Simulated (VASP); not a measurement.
# BN in VASP: a series of runs, part 3 of 3

VASP 6.6.1. The steps go on from the part before.

**6. Single point, LDA**

INCAR

```
SYSTEM = BN
PREC     = Accurate       ! precision mode
ENCUT    = 520            ! plane-wave cutoff, eV
EDIFF    = 1E-6           ! SCF threshold, eV
ISMEAR   = 0              ! smearing method
SIGMA    = 0.02           ! smearing width, eV
LREAL    = .False.        ! projectors in reciprocal space
LASPH    = .True.         ! aspherical terms in the spheres
NELM     = 120            ! most SCF steps
ALGO     = Normal         ! electronic algorithm
ISIF     = 2              ! what is computed and relaxed
LWAVE    = .False.        ! write WAVECAR
LCHARG   = .False.        ! write CHGCAR
LDIPOL   = .True.       
IDIPOL   = 3            
DIPOL    = 0.5 0.5 0.500
NBANDS   = 11             ! bands
GGA_COMPAT= .False.      
NELMDL   = -8
```

KPOINTS

```
Automatic mesh
0
Gamma
  12 12 1
  0 0 0
```

POSCAR

```
BN
1.0
    2.3010000000      0.0000000000      0.0000000000
   -1.1505000000      1.9927244541      0.0000000000
    0.0000000000      0.0000000000     28.0000000000
B N
1 1
Direct
    0.3333333333      0.6666666667      0.5076607143
    0.6666666667      0.3333333333      0.4923392857
```

Potentials or basis: VASP PAW LDA potentials, release 64 (B, N).

Launch:

```bash
> cat potpaw_LDA.64/B/POTCAR potpaw_LDA.64/N/POTCAR > POTCAR
> mpirun -np 1 vasp_std > vasp.out
```

OUTCAR:

```text
SYSTEM = BN
   PREC = Accurate
   ENCUT = 520
   EDIFF = 1E-6
   ISMEAR = 0
   LREAL = .False.
   LASPH = .True.
   NELM = 120
   ISIF = 2
   NELMDL = -8

 ion  position               nearest neighbor table
   1  0.333  0.667  0.508-   2 1.40   2 1.40   2 1.40
   2  0.667  0.333  0.492-   1 1.40   1 1.40   1 1.40

  LATTYP: Found a hexagonal cell.
 ALAT       =     2.3010000000
 C/A-ratio  =    12.1686223381

  Lattice vectors:

 A1 = (   2.3010000000,   0.0000000000,   0.0000000000)
 A2 = (  -1.1505000000,   1.9927244541,   0.0000000000)
 A3 = (   0.0000000000,   0.0000000000,  28.0000000000)

Analysis of symmetry for initial positions (statically):
=====================================================================
 Subroutine PRICEL returns:
 Original cell was already a primitive cell.

 Routine SETGRP: Setting up the symmetry group for a
 hexagonal supercell.

 Subroutine GETGRP returns: Found  6 space group operations
 (whereof  6 operations were pure point group operations)
 out of a pool of 24 trial point group operations.

The static configuration has the point symmetry C_3v.

Analysis of symmetry for dynamics (positions and initial velocities):
=====================================================================
 Subroutine PRICEL returns:
 Original cell was already a primitive cell.

 Routine SETGRP: Setting up the symmetry group for a
 hexagonal supercell.

 Subroutine GETGRP returns: Found  6 space group operations
 (whereof  6 operations were pure point group operations)
 out of a pool of 24 trial point group operations.

The dynamic configuration has the point symmetry C_3v.

 Subroutine INISYM returns: Found  6 space group operations
 (whereof  6 operations are pure point group operations),
 and found     1 'primitive' translations

----------------------------------------------------------------------------------------

                                     Primitive cell

  volume of cell :     128.3873

  direct lattice vectors                    reciprocal lattice vectors
     2.301000000  0.000000000  0.000000000     0.434593655  0.250912764  0.000000000
    -1.150500000  1.992724454  0.000000000     0.000000000  0.501825527  0.000000000
     0.000000000  0.000000000 28.000000000     0.000000000  0.000000000  0.035714286

  length of vectors
     2.301000000  2.301000000 28.000000000     0.501825527  0.501825527  0.035714286

  position of ions in fractional coordinates (direct lattice)
     0.333333333  0.666666667  0.507660714
     0.666666667  0.333333333  0.492339286

  ion indices of the primitive-cell ions
   primitive index   ion index
                 1           1
                 2           2

----------------------------------------------------------------------------------------

 KPOINTS: Automatic mesh

Automatic generation of k-mesh.
 Grid dimensions read from file:
 generate k-points for:   12   12    1

 Generating k-lattice:

  Cartesian coordinates                     Fractional coordinates (reciprocal lattice)
[... 38 lines left out ...]
   total plane-waves  NPLWV =  68040
   dimension x,y,z NGX =    18 NGY =   18 NGZ =  210
   dimension x,y,z NGXF=    36 NGYF=   36 NGZF=  420
   ions per type =               1   1
   NGX,Y,Z   is equivalent  to a cutoff of  13.00, 13.00, 12.47 a.u.
   NGXF,Y,Z  is equivalent  to a cutoff of  26.01, 26.01, 24.94 a.u.
 SYSTEM =  BN
   PREC   = accura    normal or accurate (medium, high low for compatibility)
   ISTART =      0    job   : 0-new  1-cont  2-samecut
   ICHARG =      2    charge: 1-file 2-atom 10-const
   ISPIN  =      1    spin polarized calculation?
   LNONCOLLINEAR =      F non collinear calculations
   LSORBIT =      F    spin-orbit coupling
   LASPH  =      T    aspherical Exc in radial PAW
   ENCUT  =  520.0 eV  38.22 Ry    6.18 a.u.   4.28  4.28 52.06*2*pi/ulx,y,z
   NELM   =    120;   NELMIN=  2; NELMDL= -8     # of ELM steps
   EDIFF  = 0.1E-05   stopping-criterion for ELM
   LREAL  =      F    real-space projection
   EDIFFG = 0.1E-04   stopping-criterion for IOM
   NSW    =      0    number of steps for IOM
   IBRION =     -1    ionic relax: 0-MD 1-quasi-New 2-CG
   NFREE  =      0    steps in history (QN), initial steepest desc. (CG)
   ISIF   =      2    stress and relaxation
   ISYM   =      2    0-nonsym 1-usesym 2-fastsym
   POTIM  = 0.5000    time-step for ionic-motion
   TEBEG  =    0.0;   TEEND  =   0.0 temperature during run
   PSTRESS=    0.0 pullay stress
   NELECT =       8.0000    total number of electrons
   NUPDOWN=      -1.0000    fix difference up-down
   EMIN   =  10.00;   EMAX   =-10.00  energy-range for DOS
   EFERMI =   0.00;   METHOD = LEGACY
   ISMEAR =     0;   SIGMA  =   0.02  broadening in eV -4-tet -1-fermi 0-gaus
   EFERMI_NEDOS =   21; number of points for ismear=-14 and -15
   IALGO  =     38    algorithm
   IMIX   =      4    mixing-type and parameters
     AMIX     =   0.40;   BMIX     =  1.00
     AMIX_MAG =   1.60;   BMIX_MAG =  1.00
  volume/ion in A,a.u.               =      64.19       433.20
  Fermi-wavevector in a.u.,A,eV,Ry     =   0.649029  1.226487  5.731302  0.421239
  Thomas-Fermi vector in A             =   1.717853
   LORBIT       =      0    0 simple, 1 ext, 2 COOP (PROOUT), +10 PAW based schemes
   GGA     = CA    functional components
   LHFCALC =     F    Hartree Fock is set to
   AEXX    =    0.0000 exact exchange contribution
   IVDW    =     0    specifies the selected vdW correction
   LEPSILON=     F    determine dielectric tensor
   LRPA    =     F    only Hartree local field effects (RPA)
 non-spin polarized calculation
 Gauss-broadening in eV      SIGMA  =   0.02
  energy-cutoff  :      520.00
  volume of cell :      128.39
 maximum number of plane-waves:      3531
 NGX is ok and might be reduce to    18
   NGX =  9   NGY =  9   NGZ =105

 dipolmoment           0.000000      0.000000      0.000000 electrons x Angstroem

 number of electron       7.9999999 magnetization

 dipolmoment           0.000000      0.000000     -0.077693 electrons x Angstroem

 Free energy of the ion-electron system (eV)
  ---------------------------------------------------
  ext. energy  EPLUGINS =         0.00000000
  ---------------------------------------------------
  free energy    TOTEN  =       -17.19212973 eV

  energy without entropy =      -17.19212973  energy(sigma->0) =      -17.19212973

 E-fermi :  -3.8844     XC(G=0):  -1.7056

 val. band max:       -4.0346605920   @ k =   0.0000   0.0000   0.0000
 cond. band min:      -2.4086384660   @ k =   0.0000   0.0000   0.0000
 fundamental gap:      1.6260221260
 Fermi energy:        -3.8844139262

 k-point     1 :       0.0000    0.0000    0.0000
  band No.  band energies     occupation
      1     -23.3619      2.00000
      2     -11.1527      2.00000
      3      -4.0347      2.00000
      4      -4.0347      2.00000
      5      -2.4086      0.00000
      6      -0.3210      0.00000
      7       0.2141      0.00000
      8       1.1590      0.00000
      9       2.1633      0.00000
     10       2.7607      0.00000
     11       2.9298      0.00000
[... 239 lines left out ...]
 k-point    19 :       0.3333    0.3333    0.0000
  band No.  band energies     occupation
      1     -18.2653      2.00000
      2     -12.8772      2.00000
      3     -11.5659      2.00000
      4      -4.6878      2.00000
      5      -0.2536      0.00000
      6       5.6589      0.00000
      7       9.6490      0.00000
      8      11.4587      0.00000
      9      11.6449      0.00000
     10      12.3092      0.00000
     11      12.3821      0.00000

------------------------ aborting loop because EDIFF is reached ----------------------------------------

 vacuum level on the upper side and lower side of the slab       (xc-potential included)        -1.513         1.494

  FORCE on cell =-STRESS in cart. coord.  units (eV):
  Direction    XX          YY          ZZ          XY          YZ          ZX
  --------------------------------------------------------------------------------------
  -------------------------------------------------------------------------------------
  Total        9.0902808      9.0902808     -2.5460770      0.0000000      0.0000000     -0.0000000
  in kB      113.4399378    113.4399378    -31.7731453      0.0000000      0.0000000     -0.0000000
  external PRESSURE =      65.0355768 kB  Pullay stress =       0.0000000 kB

 VOLUME and BASIS-vectors are now :
 -----------------------------------------------------------------------------
  energy-cutoff  :      520.00
  volume of cell :      128.39
      direct lattice vectors                 reciprocal lattice vectors
     2.301000000  0.000000000  0.000000000     0.434593655  0.250912764  0.000000000
    -1.150500000  1.992724454  0.000000000     0.000000000  0.501825527  0.000000000
     0.000000000  0.000000000 28.000000000     0.000000000  0.000000000  0.035714286

 POSITION                                       TOTAL-FORCE (eV/Angst)
 -----------------------------------------------------------------------------------
     -0.00000      1.32848     14.21450        -0.000000      0.000000     -5.898115
      1.15050      0.66424     13.78550         0.000000     -0.000000      5.898115
 -----------------------------------------------------------------------------------
    total drift:                               -0.000000     -0.000000     -0.000008

  FREE ENERGIE OF THE ION-ELECTRON SYSTEM (eV)
  ---------------------------------------------------
  free  energy   TOTEN  =       -17.1921297339 eV

  energy  without entropy=      -17.1921297339  energy(sigma->0) =      -17.19212973

 vacuum level on the upper side and lower side of the slab        -0.439         2.628
```

It took 33 s on 1 thread of Intel Xeon Platinum 8375C at 2.90GHz (Ice Lake), shared host; peak memory 0.2 GiB.

What came out:

```
Free energy            : -17.1921 eV
Largest force          : 5.898 eV/Å
Band gap on the k mesh : 1.63 eV, direct
```

Forces on the atoms (eV/Å):
```
B    0.000  0.000 -5.898
N    0.000  0.000  5.898
```

Levels at points of the mesh, in eV from the valence-band top:
```tsv
k point	band 1	band 2	band 3	band 4	band 5	band 6	band 7	band 8
(0.00, 0.00, 0.00)	-19.33	-7.12	0.00	0.00	1.63	3.71	4.25	5.19
(0.50, 0.00, 0.00)	-15.13	-9.92	-3.53	-1.63	2.98	9.75	12.26	12.91
```
